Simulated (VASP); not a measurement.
Si:

```xyz
2
Lattice="0.0000 2.7227 2.7227 2.7227 0.0000 2.7227 2.7227 2.7227 0.0000" Properties=species:S:1:pos:R:3 pbc="T T T"
Si    2.7227    2.7227    2.7227
Si    4.0841    4.0841    4.0841
```

Base run:

```yaml
Program: VASP 6.6.1
Functional: r2SCAN
Potentials_or_basis: VASP PAW PBE potentials, release 64 (Si)
Cutoff: 550 eV
k_mesh: 10 × 10 × 10
Occupations: fermi-dirac, width 0.01 eV
Spin: no spin polarisation
```

Its results: band gap on the k mesh 0.79 eV (least direct gap 2.75 eV); pressure -0.3 GPa.

**Question.** The run is repeated on the same cell with these changes: occupations from fermi-dirac, width 0.01 eV to fermi-dirac, width 1 eV. What comes out?

**Answer.** Band gap on the k mesh 0.85 eV (least direct gap 2.79 eV); pressure 1.9 GPa.

Caveats: the PAW data sets were made with another functional, which shifts forces and pressure a little; so wide a smearing shifts energies and pressures (at least some runs).

A k mesh can miss the band edges.

Of two timed runs behind this (r2SCAN single point; inputs of 2 atoms), the shorter took 78 s of wall time and the longer 80 s, on one MPI rank of Intel Xeon 8481C. Launch command: `mpirun -np 1 vasp_std > vasp.out`. The hosts were shared with other jobs, which can slow a run.
